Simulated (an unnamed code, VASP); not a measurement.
# One calculation of LiMg6Mo, two programs

File INCAR:

```
PREC = Accurate
ENCUT = 520
EDIFF = 1E-6
ISMEAR = 1
SIGMA = 0.1
LREAL = False
LASPH = True
NELM = 80
ALGO = Fast
ISIF = 2
LWAVE = False
LCHARG = False
GGA = B5
ALDAX = 1.0
AGGAX = 1.0
AGGAC = 1.0
ALDAC = 0.0
NBANDS = 24
```

The input KPOINTS:

```
Automatic mesh
0
Gamma
  6 5 5
```

The input POSCAR:

```
LiMg6Mo
1.0
    4.1502790787     -0.0151042382      0.0041975265
   -0.0105854075      4.1388443700      4.3627013467
    0.0190362969     -4.1898288882      4.4123614645
Mo Mg Li
1 6 1
Direct
    0.0000000000      0.1226350000      0.1226350000
    0.5000000000      0.3540820000      0.3540820000
    0.5000000000      0.8929720000      0.8929720000
    0.5000000000      0.3674410000      0.8804880000
    0.5000000000      0.8804880000      0.3674410000
    0.0000000000      0.1282850000      0.6225930000
    0.0000000000      0.6225930000      0.1282850000
    0.0000000000      0.6315080000      0.6315080000
```

Contents of input.yaml:

```yaml
crystal:
  lattice:
    - [4.1502790787, -0.0151042382, 0.0041975265]
    - [-0.0105854075, 4.13884437, 4.3627013467]
    - [0.0190362969, -4.1898288882, 4.4123614645]
  atoms:
    - { symbol: Mo, position: [0.0, 0.122635, 0.122635] }
    - { symbol: Mg, position: [0.5, 0.354082, 0.354082] }
    - { symbol: Mg, position: [0.5, 0.892972, 0.892972] }
    - { symbol: Mg, position: [0.5, 0.367441, 0.880488] }
    - { symbol: Mg, position: [0.5, 0.880488, 0.367441] }
    - { symbol: Mg, position: [0.0, 0.128285, 0.622593] }
    - { symbol: Mg, position: [0.0, 0.622593, 0.128285] }
    - { symbol: Li, position: [0.0, 0.631508, 0.631508] }
hamiltonian:
  xc: blyp
  pseudopotentials: { kind: paw }
kpoints:
  mp_grid: { grid: [6, 5, 5] }
scf:
  occupations: { method: methfessel_paxton, width: 0.1 }
output:
  forces: true
  stress: true
  eigenvalues: true
```

Alike in both runs: task single point; functional BLYP; k mesh 6 × 5 × 5; occupations methfessel-paxton of order 1, width 0.1 eV; no spin polarisation.

```csv
,VASP,unnamed code
version,VASP 6.6.1,unnamed code
potentials or method,"VASP PAW PBE potentials, release 64 (Mo_sv, Mg, Li_sv)",unnamed-code PAW
plane-wave cutoff (eV),520,420
valence electrons in the cell,29,77
```

The unnamed code gave:

```
gap on the k mesh at the Fermi level (eV) : none
rms of the force components (eV/Å)        : 0.053
```

Task: Which values does VASP return?

Result: gap on the k mesh at the Fermi level (eV): none; rms of the force components (eV/Å): 0.055.

VASP's potentials were made for PBE, not for BLYP. Atom by atom the forces differ by 0.002 eV/Å (rms over components). A gap of «none» marks a metal or a gap that the smearing closes. VASP's potentials hold 29 valence electrons a cell and the unnamed code's 77, so a difference there can come from the potentials and not from the codes.

Noted on VASP's run: the cutoff is under 1.25 times that of the potentials, so the pressure is a little rough.

How long it took:

|  | VASP | unnamed code |
| --- | --- | --- |
| wall time | not given | 35 s |
| run on | 1 core | 4 threads |
| processor | Intel Xeon 6975P-C (Granite Rapids) | AMD EPYC (Zen 3) |
| launch command | `mpirun -np 1 vasp_std > vasp.out` | `dft run input.yaml --threads 4 --pin off --max-ram 11264MiB --backend cpu --events-out ev --progress --plain --runs-dir out` |

Each time is that of a single run on a host shared with other jobs, which can slow it. A run may also have computed things that aren't shown. The unnamed code was a development build. These times show the scale of the cost.
